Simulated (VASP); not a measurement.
# Co (Fd-3m) in VASP: further runs, part 3 of 3

VASP 6.6.1. The steps go on from the part before.

**5. Single point, PBE (volume scaled by 1.12)**

File INCAR:

```
PREC = Accurate
ENCUT = 520
EDIFF = 1E-6
ISMEAR = -1
SIGMA = 0.1
LREAL = False
LASPH = True
NELM = 100
ALGO = Normal
ISIF = 2
LWAVE = False
LCHARG = False
GGA = PE
NBANDS = 16
```

File KPOINTS:

```
regular mesh
0
Gamma
  12 12 12
```

File POSCAR:

```
Co
1.0
    0.0000000000      2.5574369571      2.5574369571
    2.5574369571      0.0000000000      2.5574369571
    2.5574369571      2.5574369571      0.0000000000
Co
2
Direct
    0.1250000000      0.1250000000      0.1250000000
    0.8750000000      0.8750000000      0.8750000000
```

Potentials or basis: VASP PAW PBE potentials, release 64 (Co).

Run with:

```sh
$ cat potpaw_PBE.64/Co/POTCAR > POTCAR
$ mpirun -np 1 vasp_std > vasp.out
```

OUTCAR:

```text
PREC = Accurate
   ENCUT = 520
   EDIFF = 1E-6
   ISMEAR = -1
   LREAL = False
   LASPH = True
   NELM = 100
   ISIF = 2
   GGA = PE

 ion  position               nearest neighbor table
   1  0.125  0.125  0.125-   2 2.21   2 2.21   2 2.21   2 2.21
   2  0.875  0.875  0.875-   1 2.21   1 2.21   1 2.21   1 2.21

  LATTYP: Found a face centered cubic cell.
 ALAT       =     5.1148739142

  Lattice vectors:

 A1 = (   0.0000000000,   2.5574369571,   2.5574369571)
 A2 = (   2.5574369571,   0.0000000000,   2.5574369571)
 A3 = (   2.5574369571,   2.5574369571,   0.0000000000)

Analysis of symmetry for initial positions (statically):
=====================================================================
 Subroutine PRICEL returns:
 Original cell was already a primitive cell.

 Routine SETGRP: Setting up the symmetry group for a
 face centered cubic supercell.

 Subroutine GETGRP returns: Found 48 space group operations
 (whereof 12 operations were pure point group operations)
 out of a pool of 48 trial point group operations.

The static configuration has the point symmetry D_3d.
[... 155 lines left out ...]
  ---------------------------------------------------
  ext. energy  EPLUGINS =         0.00000000
  ---------------------------------------------------
  free energy    TOTEN  =       -11.30976798 eV

  energy without entropy =      -11.13983202  energy(sigma->0) =      -11.22480000

 E-fermi :   5.0512     XC(G=0): -10.7471

 val. band max:        5.0435570438   @ k =   0.3333   0.1667   0.0833
 cond. band min:       5.0662900634   @ k =  -0.1667   0.1667   0.0000
 fundamental gap:      0.0227330196
 Fermi energy:         5.0511970368

 k-point     1 :       0.0000    0.0000    0.0000
  band No.  band energies     occupation
      1      -1.2068      2.00000
      2       2.5136      2.00000
      3       2.5136      2.00000
      4       2.5995      2.00000
      5       2.5995      2.00000
      6       2.5995      2.00000
[... 433 lines left out ...]
      3       2.4299      2.00000
      4       2.5611      2.00000
      5       2.9220      2.00000
      6       3.0550      2.00000
[... 8 lines left out ...]
     15      15.9013      0.00000
     16      19.5640      0.00000

 [... further k-points ...]
[... 5 lines left out ...]
  --------------------------------------------------------------------------------------
  -------------------------------------------------------------------------------------
  Total       -2.4207987     -2.4207987     -2.4207987      0.0000000      0.0000000      0.0000000
  in kB     -115.9376387   -115.9376387   -115.9376387      0.0000000      0.0000000      0.0000000
  external PRESSURE =    -115.9376387 kB  Pullay stress =       0.0000000 kB

 VOLUME and BASIS-vectors are now :
 -----------------------------------------------------------------------------
  energy-cutoff  :      520.00
  volume of cell :       33.45
      direct lattice vectors                 reciprocal lattice vectors
     0.000000000  2.557436957  2.557436957    -0.195508241  0.195508241  0.195508241
     2.557436957  0.000000000  2.557436957     0.195508241 -0.195508241  0.195508241
     2.557436957  2.557436957  0.000000000     0.195508241  0.195508241 -0.195508241

 POSITION                                       TOTAL-FORCE (eV/Angst)
 -----------------------------------------------------------------------------------
      0.63936      0.63936      0.63936         0.000000     -0.000000     -0.000000
      4.47551      4.47551      4.47551        -0.000000      0.000000      0.000000
 -----------------------------------------------------------------------------------
    total drift:                                0.000000      0.000000     -0.000000

  FREE ENERGIE OF THE ION-ELECTRON SYSTEM (eV)
  ---------------------------------------------------
  free  energy   TOTEN  =       -11.3097679780 eV

  energy  without entropy=      -11.1398320151  energy(sigma->0) =      -11.22480000
```

Wall time 30 s (1 thread of Intel Xeon 6975P-C, shared host); peak memory 0.17 GiB.

Results:

- Free energy: -11.3098 eV
- Pressure: -11.6 GPa
- Band gap on the k mesh: zero (band 9 reaches 5.45 eV, above the bottom of band 10 at 4.83 eV)

Caveat: the cell differs from its parent crystal (volume scaled by 1.12); the run has no spin polarisation. Spin polarisation is off, so any magnetic state and its effect on volume and gap are missing.

**6. Relaxation of cell and atoms, PBE**

File INCAR:

```
PREC     = Accurate       # precision mode
ENCUT    = 600            # plane-wave cutoff, eV
EDIFF    = 1E-6           # SCF threshold, eV
ISMEAR   = -1             # smearing method
SIGMA    = 0.1            # smearing width, eV
LREAL    = False          # projectors in reciprocal space
LASPH    = True           # aspherical terms in the spheres
NELM     = 60             # most SCF steps
ALGO     = Normal         # electronic algorithm
ISIF     = 3              # what is computed and relaxed
LWAVE    = False          # write WAVECAR
LCHARG   = False          # write CHGCAR
GGA      = PE             # functional
IBRION   = 2              # ionic algorithm
NSW      = 80             # ionic steps
EDIFFG   = -0.01          # ionic threshold
```

File KPOINTS:

```
regular mesh
0
Gamma
  11 11 11
```

File POSCAR:

```
Co
1.0
    0.0000000000      2.4634331982      2.4634331982
    2.4634331982      0.0000000000      2.4634331982
    2.4634331982      2.4634331982      0.0000000000
Co
2
Direct
    0.1250000000      0.1250000000      0.1250000000
    0.8750000000      0.8750000000      0.8750000000
```

Potentials or basis: VASP PAW PBE potentials, release 64 (Co).

Run with:

```sh
$ cat potpaw_PBE.64/Co/POTCAR > POTCAR
$ mpirun -np 1 vasp_std > vasp.out
```

Run time: 43 s. Hardware: 1 thread of Intel Xeon 6975P-C, shared host; peak memory 0.17 GiB.

It converged, with:

```yaml
Free_energy: -11.4644 eV
Relaxed_volume: 14.81 Å³/atom
Relaxed_cell: a = 3.473 Å, b = 3.473 Å, c = 3.473 Å, α = 60.00°, β = 60.00°, γ = 60.00°
Space_group_after_relaxing_to_0.05_Å: Fd-3m (No. 227)
Energy_gained_by_relaxing: 0.5 meV/atom
Ionic_steps: 3
Pressure_after_relaxing: 0.0 GPa
Band_gap_on_the_k_mesh: zero (band 9 reaches 6.81 eV, above the bottom of band 10 at 6.13 eV)
```

The path:
| step | energy change (eV) | largest force (eV/Å) | pressure (GPa) | volume (Å³) |
| --- | --- | --- | --- | --- |
| 1 | 0.0000 | 0.0000 | -1.14 | 29.90 |
| 2 | -0.0005 | 0.0000 | 0.78 | 29.44 |
| 3 | -0.0010 | 0.0000 | 0.02 | 29.62 |

Final structure:
```xyz
2
Lattice="0.0000 2.4558 2.4558 2.4558 0.0000 2.4558 2.4558 2.4558 0.0000" Properties=species:S:1:pos:R:3 pbc="T T T"
Co    0.6140    0.6140    0.6140
Co    4.2977    4.2977    4.2977
```

Levels at points of the mesh, in eV from the Fermi level:
| k point | band 5 | band 6 | band 7 | band 8 | band 9 | band 10 | band 11 | band 12 | band 13 |
| --- | --- | --- | --- | --- | --- | --- | --- | --- | --- |
| (0.00, 0.00, 0.00) | -2.86 | -2.86 | -1.04 | -1.04 | -1.04 | 0.29 | 0.29 | 13.33 | 13.33 |

Caveat: the run has no spin polarisation.

**7. Summary**

| task | cell | k mesh | cutoff (eV) | gap on the mesh (eV) | pressure (GPa) |
| --- | --- | --- | --- | --- | --- |
| single point | a = 3.483 Å, angles 60.0°, 2 atoms | 12 × 12 × 12 | 520 | none | -1.0 |
| single point | a = 3.529 Å, angles 60.0°, 2 atoms | 12 × 12 × 12 | 520 | none | -5.4 |
| single point | a = 3.573 Å, angles 60.0°, 2 atoms | 12 × 12 × 12 | 520 | none | -8.8 |
| single point | a = 3.617 Å, angles 60.0°, 2 atoms | 12 × 12 × 12 | 520 | none | -11.6 |
| relaxation of cell and atoms | relaxed from a = 3.484 Å, angles 60.0°, 2 atoms | 11 × 11 × 11 | 600 | none | 0.0 |

Alike in all rows: level PBE; potentials or basis VASP PAW PBE potentials, release 64 (Co); no spin polarisation; smearing fermi-dirac 0.1 eV.

Caveats: the run has no spin polarisation.

Absolute energies hang on the potentials; compare differences alone.
